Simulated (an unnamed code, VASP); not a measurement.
# Sn: VASP beside the unnamed code

INCAR

```
SYSTEM = Sn
ALGO = Fast
EDIFF = 1E-7
ENCUT = 520
GGA = PS
ISIF = 2
ISMEAR = 0
KPAR = 4
LASPH = .TRUE.
LCHARG = .FALSE.
LREAL = .FALSE.
LWAVE = .FALSE.
NBANDS = 36
NELM = 100
PREC = Accurate
SIGMA = 0.15
```

KPOINTS

```
k-points
0
G
  16 16 4
  0 0 0
```

The input POSCAR:

```
Sn
1.0
   -1.7265390000      1.7755470000     -2.3383420000
   -1.7265390000     -1.7755470000      2.3383420000
   -1.4387825000     11.5410555000      3.5075130000
Sn
4
Direct
   -0.5833333333     -0.1458333333      0.8750000000
    0.1666666667      0.7291666667      0.1250000000
    0.2500000000      0.4375000000      0.3750000000
    0.3333333333      0.1458333333      0.6250000000
```

Input for the unnamed code:

```yaml
crystal:
  lattice:
    - [-1.726539, 1.775547, -2.338342]
    - [-1.726539, -1.775547, 2.338342]
    - [-1.4387825, 11.5410555, 3.507513]
  atoms:
    - { symbol: Sn, position: [-0.5833333333, -0.1458333333, 0.875] }
    - { symbol: Sn, position: [0.1666666667, 0.7291666667, 0.125] }
    - { symbol: Sn, position: [0.25, 0.4375, 0.375] }
    - { symbol: Sn, position: [0.3333333333, 0.1458333333, 0.625] }
basis:
  ecutwfc: 420
kpoints:
  mp_grid: { grid: [16, 16, 4] }
hamiltonian:
  xc: pbesol
scf:
  occupations: { method: gaussian, width: 0.15 }
output:
  forces: true
  stress: true
  eigenvalues: true
```

Alike in both runs: task single point; functional PBEsol; k mesh 16 × 16 × 4; occupations gaussian, width 0.15 eV; no spin polarisation.

|  | VASP | unnamed code |
| --- | --- | --- |
| version | VASP 6.6.1 | unnamed code |
| potentials or method | VASP PAW PBE potentials, release 64 (Sn_d) | scalar-relativistic, plane waves, PAW |
| plane-wave cutoff (eV) | 520 | 420 |
| valence electrons in the cell | 56 | 56 |

|  | VASP | unnamed code | unnamed code less VASP |
| --- | --- | --- | --- |
| gap on the k mesh at the Fermi level (eV) | none | none | - |
| pressure (GPa) | -3.2 | -3.2 | +0.06 |
| traceless stress, the component that is largest in VASP (GPa) | 1.11 | 1.11 | -0.001 |
| rms of the force components (eV/Å) | 0.253 | 0.253 | -0.0001 |

VASP's potentials were made for PBE, not for PBEsol. Atom by atom the forces differ by 0.000 eV/Å (rms over components). A gap of «none» marks a metal or a gap that the smearing closes.

Run times:

- unnamed code: 23 s of wall time on 2 threads of an Intel Xeon 6975P-C (Granite Rapids), started by `dft run input.yaml --threads 2 --pin off --max-ram 5120MiB --backend cpu --events-out ev --progress --plain --runs-dir out`.

Each run was timed once on a host shared with other jobs, which can slow it. A time includes anything else that the run computed. The unnamed code was a development build. These times show the scale of the cost.
